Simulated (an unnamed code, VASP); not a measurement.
**Two plane-wave programs on Mg2ZnTe3**

```
Mg Zn Te
1.0
     4.51649    0.00000    0.00000
    -2.25824    3.91139    0.00000
     0.00000    0.00000   22.30667
Mg Zn Te
4 2 6
Direct
  0.33333 0.66667 0.33744
  0.33333 0.66667 0.66637
  0.66667 0.33333 0.16637
  0.66667 0.33333 0.83744
  0.33333 0.66667 0.00190
  0.66667 0.33333 0.50190
  0.33333 0.66667 0.12223
  0.33333 0.66667 0.46433
  0.33333 0.66667 0.79273
  0.66667 0.33333 0.29273
  0.66667 0.33333 0.62223
  0.66667 0.33333 0.96433
```

Alike in both runs: functional PBE; k mesh 6 × 6 × 2; occupations gaussian, width 0.02 eV; no spin polarisation.

The unnamed code relaxed the structure, and its values are those at the end. VASP's run is a single point on that final structure, the one shown.

|  | VASP | unnamed code |
| --- | --- | --- |
| version | VASP 6.6.1 | unnamed code |
| potentials or method | VASP PAW PBE potentials, release 64 (Mg, Zn, Te), cutoff 520 eV | scalar-relativistic, plane waves, PAW |
| valence electrons in the cell | 68 | 160 |

|  | VASP | unnamed code | unnamed code less VASP |
| --- | --- | --- | --- |
| gap on the k mesh at the Fermi level (eV) | 1.41 | 1.41 | +0.006 |
| least direct gap on the mesh (eV) | 1.41 | 1.41 | +0.006 |
| pressure (GPa) | 0.0 | 0.0 | -0.01 |
| rms of the force components (eV/Å) | 0.005 | 0.002 | -0.0029 |

The functional is the same, so the differences come from potentials, cutoffs and numerics. VASP's potentials hold 68 valence electrons a cell and the unnamed code's 160, so a difference there can come from the potentials and not from the codes.

Neither program's run includes spin-orbit coupling.

Cost of the runs:

- unnamed code: 222 s of wall time on 1 thread of an Intel Xeon Platinum 8259CL (Skylake/Cascade Lake), started by `dft run input.yaml --threads 1 --pin off --max-ram 2560MiB --backend cpu --events-out ev --progress --plain --runs-dir out`.

Each time is that of a single run on a host shared with other jobs, which can slow it. The unnamed code's time covers its whole relaxation, of 4 steps. The unnamed code was a development build. These times show the scale of the cost.
